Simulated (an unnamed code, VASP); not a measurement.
## NbP: VASP beside the unnamed code

The input INCAR:

```
PREC     = Accurate       # precision mode
ENCUT    = 520            # plane-wave cutoff, eV
EDIFF    = 1E-6           # SCF threshold, eV
ISMEAR   = 0              # smearing method
SIGMA    = 0.1            # smearing width, eV
LREAL    = F              # projectors in reciprocal space
LASPH    = T              # aspherical terms in the spheres
NELM     = 100            # most SCF steps
ALGO     = Normal         # electronic algorithm
ISIF     = 2              # what is computed and relaxed
LWAVE    = F              # write WAVECAR
LCHARG   = F              # write CHGCAR
GGA      = PE             # functional
NBANDS   = 26             # bands
```

The input KPOINTS:

```
Automatic mesh
0
Gamma
  18 18 18
```

POSCAR

```
NbP
1.0
   -1.6735233653      1.6735233653      5.7139826273
    1.6735233653     -1.6735233653      5.7139826273
    1.6735233653      1.6735233653     -5.7139826273
Nb P
2 2
Direct
    0.7500346790      0.7500346790      0.0000000000
    0.5000346790      1.0000346790      0.5000000000
    0.3325938960      0.3325938960      0.0000000000
    0.0825938960      0.5825938960      0.5000000000
```

Input for the unnamed code:

```yaml
crystal:
  lattice:
    - [-1.6735233653, 1.6735233653, 5.7139826273]
    - [1.6735233653, -1.6735233653, 5.7139826273]
    - [1.6735233653, 1.6735233653, -5.7139826273]
  atoms:
    - { symbol: Nb, position: [0.750034679, 0.750034679, 0.0] }
    - { symbol: Nb, position: [0.500034679, 1.000034679, 0.5] }
    - { symbol: P, position: [0.332593896, 0.332593896, 0.0] }
    - { symbol: P, position: [0.082593896, 0.582593896, 0.5] }
basis:
  ecutwfc: 420
kpoints:
  mp_grid: { grid: [18, 18, 18] }
  band_path:
    path:
      - [[0.0, 0.0, 0.0], [0.0, 0.0, 0.5], [0.25, 0.25, 0.25], [0.0, 0.5, 0.0], [0.0, 0.0, 0.0], [0.5, 0.5, -0.5], [0.27144498, 0.72855502, -0.27144498]]
      - [[-0.27144498, 0.27144498, 0.27144498], [0.0, 0.0, 0.0]]
      - [[0.0, 0.0, 0.5], [-0.04288997, 0.04288997, 0.5]]
      - [[0.5, 0.5, -0.04288997], [0.5, 0.5, -0.5]]
    npoints: 10
hamiltonian:
  xc: pbe
scf:
  occupations: { method: gaussian, width: 0.1 }
  n_extra_bands: 8
output:
  forces: true
  stress: true
  eigenvalues: true
  dos: { projected: false, de: 0.02, nscf_kmesh: { grid: [27, 27, 27] } }
  write_density: true
  write_potential: true
  elf: true
  volumetric_format: npy
```

Alike in both runs: task single point; functional PBE; k mesh 18 × 18 × 18; occupations gaussian, width 0.1 eV; no spin polarisation.

```csv
,VASP,unnamed code
version,VASP 6.6.1,unnamed code
potentials or method,"VASP PAW PBE potentials, release 64 (Nb_sv, P)","scalar-relativistic, plane waves, PAW"
plane-wave cutoff (eV),520,420
valence electrons in the cell,36,36
```

The unnamed code gave:

- gap on the k mesh at the Fermi level (eV): none
- pressure (GPa): 0.0

Q: Which values does VASP return?

A: gap on the k mesh at the Fermi level (eV): none; pressure (GPa): -0.4.

A gap of «none» marks a metal or a gap that the smearing closes.

Time and hardware:

- unnamed code: 201 s of wall time on 1 thread of an Intel Xeon Platinum 8259CL (Skylake/Cascade Lake), started by `dft run input.yaml --threads 1 --pin off --max-ram 3072MiB --backend cpu --events-out ev --progress --plain --runs-dir out`.

Each time is that of a single run on a shared host, so it is rough. A run may also have computed things that aren't shown. The unnamed code was a development build.
